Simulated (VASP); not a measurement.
# Si5Ge4C9 in VASP: notebook, part 2 of 2

VASP 6.6.1. The steps go on from the part before.

## (3) Single point, PBEsol

Contents of INCAR:

```
SYSTEM = Si5Ge4C9
PREC = Accurate
ENCUT = 520
EDIFF = 1E-6
ISMEAR = -1
SIGMA = 0.05
LREAL = .False.
LASPH = .True.
NELM = 120
ALGO = Normal
ISIF = 2
LWAVE = .False.
LCHARG = .False.
GGA = PS
NBANDS = 71
GGA_COMPAT = .False.
NELMDL = -8
```

Contents of KPOINTS:

```
regular mesh
0
Gamma
  3 3 1
  0 0 0
```

Contents of POSCAR:

```
Si5Ge4C9
1.0
    9.4291108743     -0.0008129842      0.0000000000
   -4.7152600021      8.1690645408      0.0000000000
    0.0000000000      0.0000000000     15.0000000000
Si Ge C
5 4 9
Direct
    0.1110410000      0.2217800000      0.4998060000
    0.1095460000      0.5536130000      0.4997700000
    0.4444160000      0.2233390000      0.4999390000
    0.7777180000      0.5550970000      0.4998480000
    0.7793140000      0.8884870000      0.4995400000
    0.1095370000      0.8889260000      0.4999430000
    0.4440420000      0.5533280000      0.4994760000
    0.4443750000      0.8884750000      0.4995510000
    0.7795600000      0.2232210000      0.4998820000
    0.2255480000      0.1175100000      0.4999510000
    0.2153930000      0.4405870000      0.4994810000
    0.2185440000      0.7709710000      0.4996630000
    0.5526380000      0.1142470000      0.4999180000
    0.5592190000      0.4410000000      0.4997380000
    0.5619340000      0.7802090000      0.4992980000
    0.8922410000      0.1072820000      0.4998410000
    0.8918340000      0.4506810000      0.4998980000
    0.8820770000      0.7735690000      0.4997310000
```

Potentials or basis: VASP PAW PBE potentials, release 64 (Si, Ge_d, C).

Command:

```console
> cat potpaw_PBE.64/Si/POTCAR potpaw_PBE.64/Ge_d/POTCAR potpaw_PBE.64/C/POTCAR > POTCAR
> mpirun -np 1 vasp_std > vasp.out
```

OUTCAR:

```text
SYSTEM = Si5Ge4C9
   PREC = Accurate
   ENCUT = 520
   EDIFF = 1E-6
   ISMEAR = -1
   LREAL = .False.
   LASPH = .True.
   NELM = 120
   ISIF = 2
   GGA = PS
   NELMDL = -8

 ion  position               nearest neighbor table
   1  0.111  0.222  0.500-  16 1.79  10 1.79  11 1.79   5 3.14   3 3.14   2 3.14
   2  0.110  0.554  0.500-  12 1.78  17 1.78  11 1.79   4 3.14   1 3.14
   3  0.444  0.223  0.500-  13 1.77  14 1.78  10 1.79   4 3.14   1 3.14
   4  0.778  0.555  0.500-  14 1.78  18 1.79  17 1.79   2 3.14   3 3.14   5 3.14
   5  0.779  0.888  0.500-  15 1.78  18 1.78  16 1.79   1 3.14   4 3.14
   6  0.110  0.889  0.500-  12 1.85  18 1.86  10 1.87
   7  0.444  0.553  0.499-  15 1.85  14 1.86  11 1.87
   8  0.444  0.888  0.500-  12 1.84  13 1.84  15 1.84
   9  0.780  0.223  0.500-  13 1.85  17 1.86  16 1.87
  10  0.226  0.118  0.500-   1 1.79   3 1.79   6 1.87
  11  0.215  0.441  0.499-   2 1.79   1 1.79   7 1.87
  12  0.219  0.771  0.500-   2 1.78   8 1.84   6 1.85
  13  0.553  0.114  0.500-   3 1.77   8 1.84   9 1.85
  14  0.559  0.441  0.500-   3 1.78   4 1.78   7 1.86
  15  0.562  0.780  0.499-   5 1.78   8 1.84   7 1.85
  16  0.892  0.107  0.500-   1 1.79   5 1.79   9 1.87
  17  0.892  0.451  0.500-   2 1.78   4 1.79   9 1.86
  18  0.882  0.774  0.500-   5 1.78   4 1.79   6 1.86

  LATTYP: Found a simple monoclinic cell.
 ALAT       =     9.4291109093
 B/A-ratio  =     1.5908180680
 C/A-ratio  =     1.0001832679
 COS(beta)  =    -0.4997589930

  Lattice vectors:

 A1 = (   9.4291108743,  -0.0008129842,   0.0000000000)
 A2 = (   0.0000000000,   0.0000000000,  15.0000000000)
 A3 = (  -4.7138508722,  -8.1682515566,   0.0000000000)

Analysis of symmetry for initial positions (statically):
=====================================================================
 Subroutine PRICEL returns:
 Original cell was already a primitive cell.

[... 155 lines left out ...]
  Fermi-wavevector in a.u.,A,eV,Ry     =   0.752044  1.421157  7.695050  0.565570
  Thomas-Fermi vector in A             =   1.849164
   LORBIT       =      0    0 simple, 1 ext, 2 COOP (PROOUT), +10 PAW based schemes
   GGA     = PS    functional components
   LHFCALC =     F    Hartree Fock is set to
   AEXX    =    0.0000 exact exchange contribution
   IVDW    =     0    specifies the selected vdW correction
   LEPSILON=     F    determine dielectric tensor
   LRPA    =     F    only Hartree local field effects (RPA)
 non-spin polarized calculation
  energy-cutoff  :      520.00
  volume of cell :     1155.35
 maximum number of plane-waves:     31145
 NGX is ok and might be reduce to    70
   NGX = 35   NGY = 35   NGZ = 55

 number of electron     111.9999971 magnetization

 Free energy of the ion-electron system (eV)
  ---------------------------------------------------
  ext. energy  EPLUGINS =         0.00000000
  ---------------------------------------------------
  free energy    TOTEN  =      -124.75479246 eV

  energy without entropy =     -124.75479246  energy(sigma->0) =     -124.75479246

 E-fermi :  -1.7218     XC(G=0):  -2.9448

 val. band max:       -2.8772722672   @ k =   0.0000   0.0000   0.0000
 cond. band min:      -0.5293082375   @ k =   0.0000   0.0000   0.0000
 fundamental gap:      2.3479640297
 Fermi energy:        -1.7218260301

 k-point     1 :       0.0000    0.0000    0.0000
  band No.  band energies     occupation
      1     -27.0314      2.00000
      2     -27.0291      2.00000
      3     -27.0286      2.00000
      4     -26.9450      2.00000
      5     -26.9049      2.00000
      6     -26.9045      2.00000
[... 344 lines left out ...]
     67       1.8515      0.00000
     68       1.9050      0.00000
 [bands above 68 left out]

------------------------ aborting loop because EDIFF is reached ----------------------------------------

  FORCE on cell =-STRESS in cart. coord.  units (eV):
  Direction    XX          YY          ZZ          XY          YZ          ZX
  --------------------------------------------------------------------------------------
  -------------------------------------------------------------------------------------
  Total        0.0729808     -0.1222203     -0.0755927      0.0626568      0.0004634      0.0001501
  in kB        0.1012060     -0.1694889     -0.1048281      0.0868893      0.0006426      0.0002082
  external PRESSURE =      -0.0577037 kB  Pullay stress =       0.0000000 kB

 VOLUME and BASIS-vectors are now :
 -----------------------------------------------------------------------------
  energy-cutoff  :      520.00
  volume of cell :     1155.35
      direct lattice vectors                 reciprocal lattice vectors
     9.429110874 -0.000812984  0.000000000     0.106059817  0.061218712  0.000000000
    -4.715260002  8.169064541  0.000000000     0.000010555  0.122419129  0.000000000
     0.000000000  0.000000000 15.000000000     0.000000000  0.000000000  0.066666667

 POSITION                                       TOTAL-FORCE (eV/Angst)
 -----------------------------------------------------------------------------------
      0.00127      1.81164      7.49709         0.002029      0.013726     -0.002898
     -1.57751      4.52241      7.49655         0.001200     -0.021337     -0.009633
      3.13735      1.82411      7.49908        -0.027003      0.016915     -0.005220
      4.71576      4.53399      7.49772         0.007461     -0.001025     -0.005919
      3.15879      7.25747      7.49310         0.014684      0.003610      0.010017
     -3.15868      7.26160      7.49915         0.011985     -0.012769     -0.008357
[... 10 lines left out ...]
      6.28412      3.68092      7.49847         0.003728     -0.070966      0.004005
      4.66962      6.31862      7.49596         0.052893      0.048288      0.002664
 -----------------------------------------------------------------------------------
    total drift:                                0.000118      0.001224     -0.002604

  FREE ENERGIE OF THE ION-ELECTRON SYSTEM (eV)
  ---------------------------------------------------
  free  energy   TOTEN  =      -124.7547924618 eV

  energy  without entropy=     -124.7547924617  energy(sigma->0) =     -124.75479246
```

OSZICAR:

```text
N       E                     dE             d eps       ncg     rms          rms(c)
DAV:   1     0.991675286323E+03    0.99168E+03   -0.45918E+04   814   0.154E+03
DAV:   2     0.498027065381E+02   -0.94187E+03   -0.90919E+03   918   0.330E+02
DAV:   3    -0.134247727156E+03   -0.18405E+03   -0.18218E+03  1029   0.168E+02
DAV:   4    -0.147326612846E+03   -0.13079E+02   -0.12975E+02   916   0.547E+01
[... 18 lines left out ...]
DAV:  23    -0.124754752158E+03   -0.96720E-04   -0.58136E-06   621   0.179E-02    0.165E-03
DAV:  24    -0.124754784049E+03   -0.31891E-04   -0.21094E-06   588   0.638E-03    0.826E-04
DAV:  25    -0.124754789252E+03   -0.52025E-05   -0.24235E-07   557   0.282E-03    0.395E-04
DAV:  26    -0.124754791831E+03   -0.25792E-05   -0.13637E-07   500   0.429E-03    0.163E-04
DAV:  27    -0.124754792462E+03   -0.63062E-06   -0.41107E-08   540   0.157E-03
   1 F= -.12475479E+03 E0= -.12475479E+03  d E =-.820618E-10
```

Run time: 17 min. Hardware: 1 thread of AMD EPYC 9755, shared host; peak memory 1.1 GiB.

What came out:

| Quantity | Value |
| --- | --- |
| Free energy | -124.7548 eV |
| Largest force | 0.077 eV/Å |
| Band gap on the k mesh | 2.35 eV |

Forces on the atoms (eV/Å):
```
Si   0.002  0.014 -0.003
Si   0.001 -0.021 -0.010
Si  -0.027  0.017 -0.005
Si   0.007 -0.001 -0.006
Si   0.015  0.004  0.010
Ge   0.012 -0.013 -0.008
Ge   0.011 -0.007  0.001
Ge   0.001 -0.002  0.004
Ge  -0.001  0.014 -0.002
C    0.003 -0.059  0.001
C    0.040  0.030  0.009
C   -0.007  0.055  0.005
C    0.058 -0.027 -0.002
C   -0.072  0.028  0.003
C   -0.051 -0.034  0.001
C   -0.049  0.025 -0.004
C    0.004 -0.071  0.004
C    0.053  0.048  0.003
```

Caveat: there is no dipole correction, which matters where the two faces differ; the PAW data sets were made with another functional, which shifts forces and pressure a little.
